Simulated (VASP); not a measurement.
Li2H: single point with PBE

Crystal: Li2H.

```
CELL_PARAMETERS angstrom
2.79523 0.00000 0.00000
-1.39614 2.44899 0.00000
-0.03676 -1.45293 5.10578
ATOMIC_POSITIONS crystal
Li 0.08333 0.16308 0.24470
Li 0.91685 0.83659 0.75506
H 0.66648 0.33366 0.00023
```

```json
{
  "Program": "VASP 6.6.1",
  "Task": "single point",
  "Functional": "PBE",
  "Potentials or basis": "VASP PAW PBE potentials, release 64 (Li_sv, H)",
  "Cutoff": "750 eV",
  "k mesh": "8 × 8 × 4",
  "Occupations": "gaussian, width 0.1 eV",
  "Spin": "no spin polarisation",
  "Dipole correction": "no",
  "Further INCAR settings": "ALGO = Normal; EDIFF = 1e-06; NBANDS = 10"
}
```

The pressure is -0.1 GPa. The largest force is 0.011 eV/Å and the band gap on the k mesh is zero (an odd number of electrons rules out a gap without spin polarisation).

Forces in eV/Å, atoms in the order of the input:
```
Li   0.000 -0.001 -0.010
Li   0.000  0.008  0.007
H    0.000 -0.006  0.002
```

Stress tensor (GPa, compression positive):
```
-0.02 -0.01  0.04
-0.01 -0.31 -0.30
 0.04 -0.30 -0.05
```

Levels at points of the mesh, in eV from the Fermi level:
```
           k point  band 1  band 2  band 3  band 4  band 5  band 6  band 7  band 8
(0.00, 0.00, 0.00)  -46.90  -46.87   -7.16   -2.22    1.80   11.94   12.93   14.49
(0.50, 0.00, 0.00)  -46.87  -46.84   -4.19    1.04    2.02    4.25    5.74    8.90
(0.00, 0.50, 0.00)  -46.87  -46.84   -4.17    0.81    1.45    3.76    7.96    8.87
(0.50, 0.50, 0.00)  -46.87  -46.84   -4.19    1.02    2.11    4.29    5.59    8.88
(0.00, 0.00, 0.50)  -46.89  -46.87   -7.03   -3.09    5.68    6.16   12.34   13.97
(0.50, 0.00, 0.50)  -46.86  -46.84   -4.09    0.91    1.43    3.73    8.43    9.20
(0.00, 0.50, 0.50)  -46.87  -46.84   -4.24    1.05    1.64    4.06    6.17    9.09
(0.50, 0.50, 0.50)  -46.86  -46.84   -4.08    0.89    1.44    3.71    8.53    9.26
```

Wall time 71 s on 1 thread of Intel Xeon 8481C, with other jobs on the host, peak memory 0.22 GiB.
